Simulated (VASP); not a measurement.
# BaTe (Fm-3m) in VASP: relaxation of the atoms with PBE

Aim: the relaxation of the atoms of BaTe with PBE.

Program: VASP 6.6.1. These are calculated values, not measurements. Logs are shortened: lines on timing, memory, paths and dates and some standing lists are left out, and cuts for length are marked.

**1. The cell of the first run**

Symmetry: Fm-3m, No. 225, cubic system. The conventional cell has a = 6.761 Å, b = 6.761 Å, c = 6.761 Å, α = 90.00°, β = 90.00°, γ = 90.00°. Ba (site symmetry m-3m) has 6 Te at 3.38 Å within 4.4 Å. Te (site symmetry m-3m) has 6 Ba at 3.38 Å within 4.4 Å.

**2. Relaxation of the atoms, PBE, non-collinear spin, zero start, spin-orbit coupling**

Input file INCAR:

```
SYSTEM = BaTe
PREC = Accurate
ENCUT = 450
EDIFF = 1E-7
ISMEAR = -1
SIGMA = 0.0195
LREAL = .FALSE.
LASPH = .TRUE.
NELM = 200
ALGO = Normal
ISIF = 2
LWAVE = .FALSE.
LCHARG = .FALSE.
MAGMOM = 0 0 0 0 0 0
LORBIT = 11
LSORBIT = .TRUE.
GGA_COMPAT = .FALSE.
LORBMOM = .TRUE.
GGA = PE
IBRION = 2
NSW = 60
EDIFFG = -0.03
NELMIN = 4
```

Input file KPOINTS:

```
regular mesh
0
G
  7 7 7
  0 0 0
```

Input file POSCAR:

```
BaTe
1.0
    0.0000000000      3.3804166000      3.3804166000
    3.3804166000      0.0000000000      3.3804166000
    3.3804166000      3.3804166000      0.0000000000
Ba Te
1 1
Direct
    0.0000000000      0.0000000000      0.0000000000
    0.5000000000      0.5000000000      0.5000000000
```

Potentials or basis: VASP PAW PBE potentials, release 64 (Ba_sv, Te).

Started as:

```bash
$ cat potpaw_PBE.64/Ba_sv/POTCAR potpaw_PBE.64/Te/POTCAR > POTCAR
$ mpirun -np 1 vasp_ncl > vasp.out
```

OUTCAR:

```text
SYSTEM = BaTe
   PREC = Accurate
   ENCUT = 450
   EDIFF = 1E-7
   ISMEAR = -1
   LREAL = .FALSE.
   LASPH = .TRUE.
   NELM = 200
   ISIF = 2
   LORBIT = 11
   LSORBIT = .TRUE.
   GGA = PE
   IBRION = 2
   NSW = 60
   EDIFFG = -0.03
   NELMIN = 4

 ion  position               nearest neighbor table
   1  0.000  0.000  0.000-   2 3.38   2 3.38   2 3.38   2 3.38   2 3.38   2 3.38
   2  0.500  0.500  0.500-   1 3.38   1 3.38   1 3.38   1 3.38   1 3.38   1 3.38

  LATTYP: Found a face centered cubic cell.
 ALAT       =     6.7608332000

  Lattice vectors:

 A1 = (   0.0000000000,   3.3804166000,   3.3804166000)
 A2 = (   3.3804166000,   0.0000000000,   3.3804166000)
 A3 = (   3.3804166000,   3.3804166000,   0.0000000000)

Analysis of symmetry for initial positions (statically):
=====================================================================
 Subroutine PRICEL returns:
 Original cell was already a primitive cell.

 Routine SETGRP: Setting up the symmetry group for a
 face centered cubic supercell.

 Subroutine GETGRP returns: Found 48 space group operations
 (whereof 48 operations were pure point group operations)
 out of a pool of 48 trial point group operations.

The static configuration has the point symmetry O_h .

Analysis of symmetry for dynamics (positions and initial velocities):
=====================================================================
 Subroutine PRICEL returns:
 Original cell was already a primitive cell.

 Routine SETGRP: Setting up the symmetry group for a
 face centered cubic supercell.

 Subroutine GETGRP returns: Found 48 space group operations
 (whereof 48 operations were pure point group operations)
 out of a pool of 48 trial point group operations.

The dynamic configuration has the point symmetry O_h .

Analysis of structural, dynamic, and magnetic symmetry:
=====================================================================
 Subroutine PRICEL returns:
 Original cell was already a primitive cell.

 Routine SETGRP: Setting up the symmetry group for a
 face centered cubic supercell.

 Subroutine GETGRP returns: Found 48 space group operations
 (whereof 48 operations were pure point group operations)
 out of a pool of 48 trial point group operations.

The overall configuration has the point symmetry O_h .

 Subroutine INISYM returns: Found 48 space group operations
 (whereof 48 operations are pure point group operations),
 and found     1 'primitive' translations

----------------------------------------------------------------------------------------

                                     Primitive cell

  volume of cell :      77.2575

  direct lattice vectors                    reciprocal lattice vectors
     0.000000000  3.380416600  3.380416600    -0.147910763  0.147910763  0.147910763
     3.380416600  0.000000000  3.380416600     0.147910763 -0.147910763  0.147910763
     3.380416600  3.380416600  0.000000000     0.147910763  0.147910763 -0.147910763

  length of vectors
     4.780631002  4.780631002  4.780631002     0.256188957  0.256188957  0.256188957

  position of ions in fractional coordinates (direct lattice)
     0.000000000  0.000000000  0.000000000
     0.500000000  0.500000000  0.500000000

  ion indices of the primitive-cell ions
   primitive index   ion index
                 1           1
                 2           2

----------------------------------------------------------------------------------------

 KPOINTS: regular mesh

Automatic generation of k-mesh.
 Grid dimensions read from file:
 generate k-points for:    7    7    7

 Generating k-lattice:

  Cartesian coordinates                     Fractional coordinates (reciprocal lattice)
    -0.021130109  0.021130109  0.021130109     0.142857143  0.000000000  0.000000000
     0.021130109 -0.021130109  0.021130109     0.000000000  0.142857143  0.000000000
[... 95 lines left out ...]
 number of electron      16.0000000 magnetization       0.0000000      0.0000000      0.0000000

 Free energy of the ion-electron system (eV)
  ---------------------------------------------------
  ext. energy  EPLUGINS =         0.00000000
  ---------------------------------------------------
  free energy    TOTEN  =        -8.74104474 eV

  energy without entropy =       -8.74104474  energy(sigma->0) =       -8.74104474

 E-fermi :   3.6448     XC(G=0):  -8.6748

 val. band max:        3.2655080559   @ k =   0.0000   0.0000   0.0000
 cond. band min:       4.2858268334   @ k =   0.4286   0.4286   0.0000
 fundamental gap:      1.0203187775
 Fermi energy:         3.6448172464

 k-point     1 :       0.0000    0.0000    0.0000
  band No.  band energies     occupation
      1     -23.7932      1.00000
      2     -23.7932      1.00000
      3     -10.2963      1.00000
      4     -10.2963      1.00000
      5      -8.3591      1.00000
      6      -8.3591      1.00000
[... 529 lines left out ...]
     23       8.6706      0.00000
     24       8.6770      0.00000

------------------------ aborting loop because EDIFF is reached ----------------------------------------

  FORCE on cell =-STRESS in cart. coord.  units (eV):
  Direction    XX          YY          ZZ          XY          YZ          ZX
  --------------------------------------------------------------------------------------
  -------------------------------------------------------------------------------------
  Total        2.6464185      2.6464185      2.6464185     -0.0000000     -0.0000000      0.0000000
  in kB       54.8818111     54.8818111     54.8818111     -0.0000000     -0.0000000      0.0000000
  external PRESSURE =      54.8818111 kB  Pullay stress =       0.0000000 kB

 VOLUME and BASIS-vectors are now :
 -----------------------------------------------------------------------------
  energy-cutoff  :      450.00
  volume of cell :       77.26
      direct lattice vectors                 reciprocal lattice vectors
     0.000000000  3.380416600  3.380416600    -0.147910763  0.147910763  0.147910763
     3.380416600  0.000000000  3.380416600     0.147910763 -0.147910763  0.147910763
     3.380416600  3.380416600  0.000000000     0.147910763  0.147910763 -0.147910763

 POSITION                                       TOTAL-FORCE (eV/Angst)
 -----------------------------------------------------------------------------------
      0.00000      0.00000      0.00000        -0.000000      0.000000      0.000000
      3.38042      3.38042      3.38042         0.000000      0.000000     -0.000000
 -----------------------------------------------------------------------------------
    total drift:                               -0.000000      0.000000      0.000000

  FREE ENERGIE OF THE ION-ELECTRON SYSTEM (eV)
  ---------------------------------------------------
  free  energy   TOTEN  =        -8.7410447445 eV

  energy  without entropy=       -8.7410447445  energy(sigma->0) =       -8.74104474

 reached required accuracy - stopping structural energy minimisation

 orbital moment (x)

 # of ion     p       d       tot
 ----------------------------------------
  1        -0.000  -0.000  -0.000
  2        -0.000   0.000  -0.000
 ----------------------------------------
           -0.000  -0.000  -0.000

 orbital moment (y)

 # of ion     p       d       tot
 ----------------------------------------
  1        -0.000   0.000   0.000
  2        -0.000  -0.000  -0.000
 ----------------------------------------
           -0.000   0.000   0.000

 orbital moment (z)

 # of ion     p       d       tot
 ----------------------------------------
  1         0.000   0.000   0.000
  2         0.000  -0.000  -0.000
 ----------------------------------------
            0.000  -0.000  -0.000

 Spin-Orbit-Coupling matrix elements

 Ion:    1  E_soc:     -0.3970879
 l=   1
     0.0000000    -0.0655906    -0.0655906
    -0.0655906     0.0000000    -0.0655906
    -0.0655906    -0.0655906     0.0000000
 l=   2
     0.0000000     0.0000243     0.0000000     0.0000243    -0.0006150
     0.0000243     0.0000000    -0.0004613     0.0000243    -0.0001538
     0.0000000    -0.0004613     0.0000000    -0.0004613     0.0000000
     0.0000243     0.0000243    -0.0004613     0.0000000    -0.0001538
    -0.0006150    -0.0001538     0.0000000    -0.0001538     0.0000000
 l=   3
     0.0000000     0.0000000     0.0000000     0.0000000     0.0000000     0.0000000     0.0000000
     0.0000000     0.0000000     0.0000000     0.0000000     0.0000000     0.0000000     0.0000000
     0.0000000     0.0000000     0.0000000     0.0000000     0.0000000     0.0000000     0.0000000
     0.0000000     0.0000000     0.0000000     0.0000000     0.0000000     0.0000000     0.0000000
     0.0000000     0.0000000     0.0000000     0.0000000     0.0000000     0.0000000     0.0000000
     0.0000000     0.0000000     0.0000000     0.0000000     0.0000000     0.0000000     0.0000000
     0.0000000     0.0000000     0.0000000     0.0000000     0.0000000     0.0000000     0.0000000

 Ion:    2  E_soc:     -0.1877119
 l=   1
     0.0000000    -0.0312830    -0.0312830
    -0.0312830     0.0000000    -0.0312830
    -0.0312830    -0.0312830     0.0000000
 l=   2
     0.0000000    -0.0000048     0.0000000    -0.0000048     0.0000025
    -0.0000048     0.0000000     0.0000018    -0.0000048     0.0000006
     0.0000000     0.0000018     0.0000000     0.0000018     0.0000000
    -0.0000048    -0.0000048     0.0000018     0.0000000     0.0000006
     0.0000025     0.0000006     0.0000000     0.0000006     0.0000000
 l=   3
     0.0000000     0.0000000     0.0000000     0.0000000     0.0000000     0.0000000     0.0000000
     0.0000000     0.0000000     0.0000000     0.0000000     0.0000000     0.0000000     0.0000000
     0.0000000     0.0000000     0.0000000     0.0000000     0.0000000     0.0000000     0.0000000
     0.0000000     0.0000000     0.0000000     0.0000000     0.0000000     0.0000000     0.0000000
     0.0000000     0.0000000     0.0000000     0.0000000     0.0000000     0.0000000     0.0000000
     0.0000000     0.0000000     0.0000000     0.0000000     0.0000000     0.0000000     0.0000000
     0.0000000     0.0000000     0.0000000     0.0000000     0.0000000     0.0000000     0.0000000

 total charge

# of ion       s       p       d       tot
------------------------------------------
    1        2.015   5.611   0.328   7.955
    2        1.345   2.167   0.005   3.517
--------------------------------------------------
tot          3.360   7.778   0.334  11.472

 magnetization (x)

# of ion       s       p       d       tot
------------------------------------------
    1        0.000  -0.000   0.000   0.000
    2       -0.000   0.000   0.000  -0.000
--------------------------------------------------
tot         -0.000  -0.000   0.000  -0.000

 magnetization (y)

# of ion       s       p       d       tot
------------------------------------------
    1        0.000  -0.000  -0.000  -0.000
    2        0.000  -0.000   0.000  -0.000
--------------------------------------------------
tot          0.000  -0.000  -0.000  -0.000

 magnetization (z)

# of ion       s       p       d       tot
------------------------------------------
    1        0.000  -0.000   0.000   0.000
    2       -0.000  -0.000   0.000  -0.000
--------------------------------------------------
tot         -0.000  -0.000   0.000  -0.000
```

Run time: 2.2 min. Hardware: 1 thread of Intel Xeon Platinum 8488C (Sapphire Rapids), shared host; peak memory 0.4 GiB.

What came out:

```
Free energy                                           : -8.7410 eV
Pressure after relaxing                               : 5.5 GPa
Net moment                                            : 0.00 μB per cell
Valence electrons inside the program's atomic spheres : Ba 7.96; Te 3.52
```

Final structure:
```xyz
2
Lattice="0.0000 3.3804 3.3804 3.3804 0.0000 3.3804 3.3804 3.3804 0.0000" Properties=species:S:1:pos:R:3 pbc="T T T"
Ba    0.0000    0.0000    0.0000
Te    3.3804    3.3804    3.3804
```

Moments on the atoms (μB; x, y, z):
```
Ba  0.00 0.00 0.00
Te  0.00 0.00 0.00
```

Caveat: the relaxation stopped at its first step, so nothing moved.
